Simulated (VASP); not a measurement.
A run of VASP 6.6.1 is set up as follows.

POSCAR

```
HfO2
1.0
    3.1027550661      0.0000000000      0.0000000000
   -1.5513775331      2.6870647090      0.0000000000
    0.0000000000      0.0000000000     29.6840926408
Hf O
1 2
Direct
    0.3333333333      0.6666666667      0.3031926934
    0.6666666667      0.3333333333      0.3417870056
    0.6666666667      0.3333333333      0.2645983813
```

File INCAR.step1:

```
SYSTEM = HfO2
PREC     = Accurate       ! precision mode
ENCUT    = 520            ! plane-wave cutoff, eV
EDIFF    = 1E-5           ! SCF threshold, eV
ISMEAR   = -1             ! smearing method
SIGMA    = 0.02           ! smearing width, eV
LREAL    = .FALSE.        ! projectors in reciprocal space
LASPH    = .TRUE.         ! aspherical terms in the spheres
NELM     = 60             ! most SCF steps
ALGO     = Normal         ! electronic algorithm
ISIF     = 2              ! what is computed and relaxed
LWAVE    = .TRUE.         ! write WAVECAR
LCHARG   = .FALSE.        ! write CHGCAR
LDIPOL   = .TRUE.       
IDIPOL   = 3            
DIPOL    = 0.5 0.5 0.303
NBANDS   = 18             ! bands
GGA      = PE             ! functional
```

The input INCAR.step2:

```
SYSTEM = HfO2
PREC     = Accurate       ! precision mode
ENCUT    = 520            ! plane-wave cutoff, eV
EDIFF    = 1E-6           ! SCF threshold, eV
ISMEAR   = -1             ! smearing method
SIGMA    = 0.02           ! smearing width, eV
LREAL    = .FALSE.        ! projectors in reciprocal space
LASPH    = .TRUE.         ! aspherical terms in the spheres
NELM     = 60             ! most SCF steps
ALGO     = Normal         ! electronic algorithm
ISIF     = 2              ! what is computed and relaxed
LWAVE    = .FALSE.        ! write WAVECAR
LCHARG   = .FALSE.        ! write CHGCAR
LDIPOL   = .TRUE.       
IDIPOL   = 3            
DIPOL    = 0.5 0.5 0.303
GGA      = PE             ! functional
LHFCALC  = .TRUE.         ! exact exchange
HFSCREEN = 0.2079         ! screening, 1/A
PRECFOCK = Normal       
NBANDS   = 18             ! bands
ISTART   = 1
```

Contents of KPOINTS:

```
regular mesh
0
G
  6 6 1
  0 0 0
```

Potentials or basis: VASP PAW PBE potentials, release 64 (Hf_pv, O).

Command:

```console
$ cat potpaw_PBE.64/Hf_pv/POTCAR potpaw_PBE.64/O/POTCAR > POTCAR
$ cp INCAR.step1 INCAR
$ mpirun -np 1 vasp_std > vasp.out
$ cp INCAR.step2 INCAR
$ mpirun -np 1 vasp_std > vasp.out
```

Question: What does it give for the largest force?

Answer: 0.213 eV/Å.

Question: Predict the band gap on the k mesh.

Answer: 3.50 eV (least direct gap 3.68 eV).

Forces on the atoms (eV/Å):
```
Hf   0.000  0.000  0.000
O    0.000  0.000 -0.213
O    0.000  0.000  0.213
```

Caveat: the PAW data sets were made with another functional, which shifts forces and pressure a little; spin-orbit coupling is left out, which moves the levels of the heavy elements.

Run time: the HSE06 single point behind this (3 atoms in its input) took 33 min on one MPI rank of Intel Xeon Platinum 8259CL (Skylake/Cascade Lake). The host was shared with other jobs.
